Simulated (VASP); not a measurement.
InBiSe4:

```
CELL_PARAMETERS angstrom
4.00000 0.00000 0.00000
-2.00000 3.46410 0.00000
0.00000 0.00000 11.70000
ATOMIC_POSITIONS crystal
In 0.00000 0.00000 0.00000
Bi 0.00000 0.00000 0.50000
Se 0.33333 0.66667 0.13000
Se 0.66667 0.33333 0.87000
Se 0.33333 0.66667 0.63500
Se 0.66667 0.33333 0.36500
```

* Program: VASP 6.6.1
* Task: relaxation of cell and atoms
* Functional: PBE
* Potentials or basis: VASP PAW PBE potentials, release 64 (In_d, Bi_d, Se)
* Cutoff: 500 eV
* k mesh: 4 × 4 × 1
* Occupations: gaussian, width 0.15 eV
* Spin: no spin polarisation

At the start: pressure 3.9 GPa; volume 27.02 Å³/atom.

**Question.** How do energy, volume and symmetry change on relaxing?

**Answer.** Over 16 steps the energy falls by 92.7 meV/atom and the volume is 26.55 Å³/atom (-1.7 %); space group P-3m1 (No. 164, to 0.1 Å) before and after.

Step by step:
```csv
step,energy change (eV),largest force (eV/Å),pressure (GPa),volume (Å³)
1,0.0000,1.4321,3.89,162.12
2,-0.1714,0.3889,-2.21,177.98
3,-0.1978,0.5811,-0.81,173.42
4,-0.2517,0.5016,-0.66,171.72
5,-0.3573,0.2995,-0.01,166.66
6,-0.2619,1.2318,2.33,156.67
7,-0.3761,0.5211,0.49,164.05
8,-0.4247,0.4706,-0.17,164.21
9,-0.4755,0.3355,-1.45,164.36
10,-0.5105,0.3265,-0.75,160.82
11,-0.5170,0.3434,-0.32,158.94
12,-0.5172,0.3470,-0.24,158.59
13,-0.5310,0.2720,-0.09,158.30
14,-0.5525,0.1732,0.40,157.43
15,-0.5530,0.1542,0.50,157.27
16,-0.5561,0.0304,-0.31,159.31
```

Final structure:
```xyz
6
Lattice="4.1786 0.0000 0.0000 -2.0893 3.6188 0.0000 0.0000 0.0000 10.5357" Properties=species:S:1:pos:R:3 pbc="T T T"
In   -2.0893    3.6188    0.0000
Bi   -2.0893    3.6188    5.2679
Se    0.0000    2.4125    1.4318
Se    2.0893    1.2063    9.1040
Se    0.0000    2.4125    6.9862
Se    2.0893    1.2063    3.5495
```

Caveat: the k points lie up to 0.60 Å⁻¹ apart in the final cell.

The PBE cell relaxation behind this (6 atoms in its input) needed 7.4 min of wall time on one MPI rank of Intel Xeon (Emerald Rapids). Launch command: `mpirun -np 1 vasp_std > vasp.out`. The host was shared with other jobs.
